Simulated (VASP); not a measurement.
## CsBr: single point with PBE+D3(BJ)

CsBr:

```
Cs Br
1.0
     0.00000    3.66104    3.66104
     3.66104    0.00000    3.66104
     3.66104    3.66104    0.00000
Cs Br
1 1
Cartesian
  0.0000 0.0000 0.0000
  3.6610 3.6610 3.6610
```

- Program: VASP 6.6.1
- Task: single point
- Functional: PBE
- Dispersion: D3(BJ)
- Potentials or basis: VASP PAW PBE potentials, release 64 (Cs_sv, Br)
- Cutoff: 500 eV
- k mesh: 6 × 6 × 6
- Occupations: fermi-dirac, width 0.05 eV
- Spin: no spin polarisation
- Dipole correction: no
- Further INCAR settings: ALGO = Normal; EDIFF = 1e-06; NBANDS = 15

```yaml
Pressure: -0.2 GPa
Band_gap_on_the_k_mesh: 4.33 eV, direct
Dispersion_energy_per_atom: -0.171 eV
```

Levels at points of the mesh, in eV from the valence-band top:
```tsv
k point	band 4	band 5	band 6	band 7	band 8	band 9	band 10	band 11	band 12	band 13
(0.00, 0.00, 0.00)	-6.15	-6.15	0.00	0.00	0.00	4.33	6.46	6.46	6.46	7.23
(0.50, 0.00, 0.00)	-6.15	-6.15	-0.69	-0.34	-0.34	6.71	6.90	8.15	8.15	9.78
(0.50, 0.50, 0.00)	-6.26	-6.26	-0.12	-0.03	-0.03	5.09	6.66	8.12	8.61	8.64
```

Wall time 50 s on 1 thread of Intel Xeon 8259CL, with other jobs on the host, peak memory 0.24 GiB.

Caveat: three body term missing; spin-orbit coupling is left out, which moves the levels of the heavy elements. PBE gaps usually lie below the measured ones, often by a third to a half.
